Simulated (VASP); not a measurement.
# SnO in VASP: single point with PBE+D3(BJ)

Aim: the single point of SnO with PBE+D3(BJ).

All numbers are computed with VASP 6.6.1; they aren't measurements. Logs are shortened: lines on timing, memory, paths and dates and some standing lists are left out, and cuts for length are marked.

### Step 1. The cell of the first run

The cell holds a slab with vacuum, 4 atoms: a = 3.823 Å, b = 3.823 Å, c = 22.362 Å, α = 90.00°, β = 90.00°, γ = 90.00°.

### Step 2. Single point, PBE+D3(BJ)

The input, INCAR:

```
SYSTEM = SnO
PREC = Accurate
ENCUT = 1000
EDIFF = 1E-6
ISMEAR = 0
SIGMA = 0.05
LREAL = .False.
LASPH = .True.
NELM = 120
ALGO = Normal
ISIF = 2
LWAVE = .False.
LCHARG = .True.
LDIPOL = .True.
IDIPOL = 3
DIPOL = 0.5 0.5 0.500
GGA = PE
IVDW = 12
LELF = .True.
LVHAR = .True.
LVACPOTAV = .True.
NBANDS = 28
GGA_COMPAT = .False.
NELMDL = -8
```

The input, KPOINTS:

```
Automatic mesh
0
Gamma
  7 7 1
  0 0 0
```

The input, POSCAR:

```
SnO
1.0
    3.8229331869      0.0006220849      0.0000000000
   -0.0006124869      3.8229331884      0.0000000000
    0.0000000000      0.0000000000     22.3616413016
Sn O
2 2
Direct
    0.7628183966      0.2371816034      0.4471943658
    0.2628184015      0.7371815985      0.5528056342
    0.2625786055      0.2374214035      0.5000000661
    0.7625785965      0.7374213945      0.5000000661
```

Potentials or basis: VASP PAW PBE potentials, release 64 (Sn_d, O_h).

On the command line:

```console
cat potpaw_PBE.64/Sn_d/POTCAR potpaw_PBE.64/O_h/POTCAR > POTCAR
mpirun -np 1 vasp_std > vasp.out
```

OUTCAR:

```text
SYSTEM = SnO
   PREC = Accurate
   ENCUT = 1000
   EDIFF = 1E-6
   ISMEAR = 0
   LREAL = .False.
   LASPH = .True.
   NELM = 120
   ISIF = 2
   GGA = PE
   IVDW = 12
   NELMDL = -8
 IVDW          = 12

 ion  position               nearest neighbor table
   1  0.763  0.237  0.447-   4 2.25   3 2.25   4 2.25   3 2.25   2 3.59   2 3.59   2 3.59   2 3.59

   2  0.263  0.737  0.553-   3 2.25   4 2.25   3 2.25   4 2.25   1 3.59   1 3.59   1 3.59   1 3.59

   3  0.263  0.237  0.500-   2 2.25   1 2.25   2 2.25   1 2.25
   4  0.763  0.737  0.500-   2 2.25   1 2.25   2 2.25   1 2.25

  LATTYP: Found a simple tetragonal cell.
 ALAT       =     3.8229332375
 C/A-ratio  =     5.8493413074

  Lattice vectors:

 A1 = (   3.8229331869,   0.0006220849,   0.0000000000)
 A2 = (  -0.0006124869,   3.8229331884,   0.0000000000)
 A3 = (   0.0000000000,   0.0000000000,  22.3616413016)

Analysis of symmetry for initial positions (statically):
=====================================================================
 Subroutine PRICEL returns:
 Original cell was already a primitive cell.

 Routine SETGRP: Setting up the symmetry group for a
 simple tetragonal supercell.

 Subroutine GETGRP returns: Found  4 space group operations
 (whereof  2 operations were pure point group operations)
 out of a pool of 16 trial point group operations.

The static configuration has the point symmetry C_1h.
 The point group associated with its full space group is C_2v.

Analysis of symmetry for dynamics (positions and initial velocities):
=====================================================================
 Subroutine PRICEL returns:
 Original cell was already a primitive cell.

 Routine SETGRP: Setting up the symmetry group for a
 simple tetragonal supercell.

 Subroutine GETGRP returns: Found  4 space group operations
 (whereof  2 operations were pure point group operations)
 out of a pool of 16 trial point group operations.

The dynamic configuration has the point symmetry C_1h.
 The point group associated with its full space group is C_2v.

 Subroutine INISYM returns: Found  4 space group operations
 (whereof  2 operations are pure point group operations),
 and found     1 'primitive' translations

----------------------------------------------------------------------------------------

                                     Primitive cell

  volume of cell :     326.8113

  direct lattice vectors                    reciprocal lattice vectors
     3.822933187  0.000622085  0.000000000     0.261579244  0.000041909  0.000000000
    -0.000612487  3.822933188  0.000000000    -0.000042565  0.261579244  0.000000000
     0.000000000  0.000000000 22.361641302     0.000000000  0.000000000  0.044719437

  length of vectors
     3.822933238  3.822933237 22.361641302     0.261579248  0.261579248  0.044719437

  position of ions in fractional coordinates (direct lattice)
     0.762818397  0.237181603  0.447194366
     0.262818401  0.737181599  0.552805634
     0.262578606  0.237421404  0.500000066
     0.762578596  0.737421394  0.500000066

  ion indices of the primitive-cell ions
   primitive index   ion index
                 1           1
                 2           2
                 3           3
                 4           4

----------------------------------------------------------------------------------------

 KPOINTS: Automatic mesh

Automatic generation of k-mesh.
 Grid dimensions read from file:
 generate k-points for:    7    7    1

 Generating k-lattice:

  Cartesian coordinates                     Fractional coordinates (reciprocal lattice)
     0.037368463  0.000005987  0.000000000     0.142857143 -0.000000000  0.000000000
    -0.000006081  0.037368463  0.000000000     0.000000000  0.142857143  0.000000000
     0.000000000  0.000000000  0.044719437     0.000000000  0.000000000  1.000000000

  Length of vectors
     0.037368464  0.037368464  0.044719437

  Shift w.r.t. Gamma in fractional coordinates (k-lattice)
     0.000000000  0.000000000  0.000000000

 Subroutine IBZKPT returns following result:
 ===========================================

 Found     16 irreducible k-points:

 Following reciprocal coordinates:
            Coordinates               Weight
  0.000000  0.000000  0.000000      1.000000
  0.142857  0.000000  0.000000      4.000000
  0.285714 -0.000000  0.000000      4.000000
  0.428571  0.000000  0.000000      4.000000
  0.142857  0.142857  0.000000      2.000000
 -0.142857  0.142857  0.000000      2.000000
[... 8 lines left out ...]
  0.428571  0.428571  0.000000      2.000000
 -0.428571  0.428571  0.000000      2.000000
   k-points           NKPTS =     16   k-points in BZ     NKDIM =     16   number of bands    NBANDS=     28
   number of dos      NEDOS =    301   number of ions     NIONS =      4
   total plane-waves  NPLWV = 384000
   dimension x,y,z NGX =    40 NGY =   40 NGZ =  240
   dimension x,y,z NGXF=    80 NGYF=   80 NGZF=  480
   ions per type =               2   2
   NGX,Y,Z   is equivalent  to a cutoff of  17.39, 17.39, 17.84 a.u.
   NGXF,Y,Z  is equivalent  to a cutoff of  34.79, 34.79, 35.69 a.u.
 SYSTEM =  SnO
   PREC   = accura    normal or accurate (medium, high low for compatibility)
   ISTART =      0    job   : 0-new  1-cont  2-samecut
   ICHARG =      2    charge: 1-file 2-atom 10-const
   ISPIN  =      1    spin polarized calculation?
   LNONCOLLINEAR =      F non collinear calculations
   LSORBIT =      F    spin-orbit coupling
   LASPH  =      T    aspherical Exc in radial PAW
   ENCUT  = 1000.0 eV  73.50 Ry    8.57 a.u.   9.86  9.86 57.66*2*pi/ulx,y,z
   NELM   =    120;   NELMIN=  2; NELMDL= -8     # of ELM steps
   EDIFF  = 0.1E-05   stopping-criterion for ELM
   LREAL  =      F    real-space projection
   EDIFFG = 0.1E-04   stopping-criterion for IOM
   NSW    =      0    number of steps for IOM
   IBRION =     -1    ionic relax: 0-MD 1-quasi-New 2-CG
   NFREE  =      0    steps in history (QN), initial steepest desc. (CG)
   ISIF   =      2    stress and relaxation
   ISYM   =      2    0-nonsym 1-usesym 2-fastsym
   POTIM  = 0.5000    time-step for ionic-motion
   TEBEG  =    0.0;   TEEND  =   0.0 temperature during run
   PSTRESS=    0.0 pullay stress
   NELECT =      40.0000    total number of electrons
   NUPDOWN=      -1.0000    fix difference up-down
   EMIN   =  10.00;   EMAX   =-10.00  energy-range for DOS
   EFERMI =   0.00;   METHOD = LEGACY
   ISMEAR =     0;   SIGMA  =   0.05  broadening in eV -4-tet -1-fermi 0-gaus
   EFERMI_NEDOS =   21; number of points for ismear=-14 and -15
   IALGO  =     38    algorithm
   IMIX   =      4    mixing-type and parameters
     AMIX     =   0.40;   BMIX     =  1.00
     AMIX_MAG =   1.60;   BMIX_MAG =  1.00
  volume/ion in A,a.u.               =      81.70       551.36
  Fermi-wavevector in a.u.,A,eV,Ry     =   0.812823  1.536012  8.989106  0.660681
  Thomas-Fermi vector in A             =   1.922436
   LORBIT       =      0    0 simple, 1 ext, 2 COOP (PROOUT), +10 PAW based schemes
   GGA     = PE    functional components
   LHFCALC =     F    Hartree Fock is set to
   AEXX    =    0.0000 exact exchange contribution
   IVDW    =    12    specifies the selected vdW correction
   LEPSILON=     F    determine dielectric tensor
   LRPA    =     F    only Hartree local field effects (RPA)
 non-spin polarized calculation
 Gauss-broadening in eV      SIGMA  =   0.05
  energy-cutoff  :     1000.00
  volume of cell :      326.81
 maximum number of plane-waves:     23516
   NGX = 19   NGY = 19   NGZ =115

 number of electron      39.9999992 magnetization

 dipolmoment           0.000000      0.000000     -0.000017 electrons x Angstroem

 Free energy of the ion-electron system (eV)
  ---------------------------------------------------
  ext. energy  EPLUGINS =         0.00000000
  ---------------------------------------------------
  free energy    TOTEN  =       -22.59371146 eV

  energy without entropy =      -22.59371146  energy(sigma->0) =      -22.59371146

 E-fermi :  -2.6866     XC(G=0):  -2.8434

 val. band max:       -2.9050145968   @ k =  -0.1429   0.1429   0.0000
 cond. band min:       0.1579174108   @ k =  -0.4286   0.4286   0.0000
 fundamental gap:      3.0629320076
 Fermi energy:        -2.6866343212

 k-point     1 :       0.0000    0.0000    0.0000
  band No.  band energies     occupation
      1     -23.4843      2.00000
      2     -23.1248      2.00000
      3     -23.0874      2.00000
      4     -23.0874      2.00000
      5     -23.0720      2.00000
      6     -23.0424      2.00000
[... 20 lines left out ...]
     27       3.0424      0.00000
     28       3.6588      0.00000

 k-point     2 :       0.1429    0.0000    0.0000
  band No.  band energies     occupation
      1     -23.4753      2.00000
      2     -23.1254      2.00000
      3     -23.0892      2.00000
      4     -23.0864      2.00000
      5     -23.0765      2.00000
      6     -23.0715      2.00000
[... 20 lines left out ...]
     27       3.3035      0.00000
     28       3.4169      0.00000

 k-point     3 :       0.2857   -0.0000    0.0000
  band No.  band energies     occupation
      1     -23.4502      2.00000
      2     -23.2210      2.00000
      3     -23.0935      2.00000
      4     -23.0861      2.00000
      5     -23.0825      2.00000
      6     -23.0823      2.00000
[... 20 lines left out ...]
     27       3.3884      0.00000
     28       3.9678      0.00000

 k-point     4 :       0.4286    0.0000    0.0000
  band No.  band energies     occupation
      1     -23.4063      2.00000
      2     -23.3316      2.00000
      3     -23.0965      2.00000
      4     -23.0941      2.00000
      5     -23.0762      2.00000
      6     -23.0740      2.00000
[... 20 lines left out ...]
     27       4.2596      0.00000
     28       4.5825      0.00000

 k-point     5 :       0.1429    0.1429    0.0000
  band No.  band energies     occupation
      1     -23.4677      2.00000
      2     -23.1373      2.00000
      3     -23.1122      2.00000
      4     -23.0900      2.00000
      5     -23.0861      2.00000
      6     -23.0704      2.00000
[... 20 lines left out ...]
     27       3.2860      0.00000
     28       3.5365      0.00000

 k-point     6 :      -0.1429    0.1429    0.0000
  band No.  band energies     occupation
      1     -23.4677      2.00000
      2     -23.1373      2.00000
      3     -23.1122      2.00000
      4     -23.0900      2.00000
      5     -23.0861      2.00000
      6     -23.0704      2.00000
[... 215 lines left out ...]
      5     -23.0724      2.00000
      6     -23.0705      2.00000
[... 20 lines left out ...]
     27       5.0499      0.00000
     28       5.0921      0.00000

 k-point    14 :      -0.2857    0.4286    0.0000
  band No.  band energies     occupation
      1     -23.4188      2.00000
      2     -23.3768      2.00000
      3     -23.0901      2.00000
      4     -23.0882      2.00000
      5     -23.0724      2.00000
      6     -23.0705      2.00000
[... 20 lines left out ...]
     27       5.0499      0.00000
     28       5.0921      0.00000

 k-point    15 :       0.4286    0.4286    0.0000
  band No.  band energies     occupation
      1     -23.4245      2.00000
      2     -23.4105      2.00000
      3     -23.0917      2.00000
      4     -23.0910      2.00000
      5     -23.0598      2.00000
      6     -23.0586      2.00000
[... 20 lines left out ...]
     27       4.4512      0.00000
     28       4.4720      0.00000

 k-point    16 :      -0.4286    0.4286    0.0000
  band No.  band energies     occupation
      1     -23.4245      2.00000
      2     -23.4105      2.00000
      3     -23.0917      2.00000
      4     -23.0910      2.00000
      5     -23.0598      2.00000
      6     -23.0586      2.00000
[... 20 lines left out ...]
     27       4.4512      0.00000
     28       4.4720      0.00000

------------------------ aborting loop because EDIFF is reached ----------------------------------------

 Edisp (eV)   -0.54817

 E8    (eV) :    -0.2478

  FORCE on cell =-STRESS in cart. coord.  units (eV):
  Direction    XX          YY          ZZ          XY          YZ          ZX
  --------------------------------------------------------------------------------------
  -------------------------------------------------------------------------------------
  Total       0.08795     0.08795     0.18899    -0.00143    -0.00000     0.00000
  in kB       0.43118     0.43117     0.92653    -0.00700    -0.00000     0.00000
  external pressure =        0.60 kB  Pullay stress =        0.00 kB

 VOLUME and BASIS-vectors are now :
 -----------------------------------------------------------------------------
  energy-cutoff  :     1000.00
  volume of cell :      326.81
      direct lattice vectors                 reciprocal lattice vectors
     3.822933187  0.000622085  0.000000000     0.261579244  0.000041909  0.000000000
    -0.000612487  3.822933188  0.000000000    -0.000042565  0.261579244  0.000000000
     0.000000000  0.000000000 22.361641302     0.000000000  0.000000000  0.044719437

 POSITION                                       TOTAL-FORCE (eV/Angst)
 -----------------------------------------------------------------------------------
      2.91606      0.90720     10.00000        -0.003114      0.003113     -0.085916
      1.00429      2.81836     12.36164        -0.003114      0.003113      0.085916
      1.00368      0.90781     11.18082         0.003114     -0.003113     -0.000000
      2.91484      2.81959     11.18082         0.003114     -0.003113     -0.000000
 -----------------------------------------------------------------------------------
    total drift:                                0.000169     -0.000169     -0.008204

  FREE ENERGIE OF THE ION-ELECTRON SYSTEM (eV)
  ---------------------------------------------------
  free  energy   TOTEN  =       -23.1418781124 eV

  energy  without entropy=      -23.1418781124  energy(sigma->0) =      -23.14187811

 vacuum level on the upper side and lower side of the slab         2.494         2.494
```

It took 13 min on 1 thread of Intel Xeon Platinum 8375C at 2.90GHz (Ice Lake), shared host; peak memory 0.94 GiB.

What came out:

```yaml
Free_energy: -23.1419 eV
Largest_force: 0.086 eV/Å
Band_gap_on_the_k_mesh: 3.06 eV (least direct gap 3.13 eV)
Dispersion_energy_per_atom: -0.137 eV
```

Forces in eV/Å, atoms in the order of the input:
```
Sn  -0.003  0.003 -0.086
Sn  -0.003  0.003  0.086
O    0.003 -0.003  0.000
O    0.003 -0.003  0.000
```

Caveat: spin-orbit coupling is left out, which moves the levels of the heavy elements.
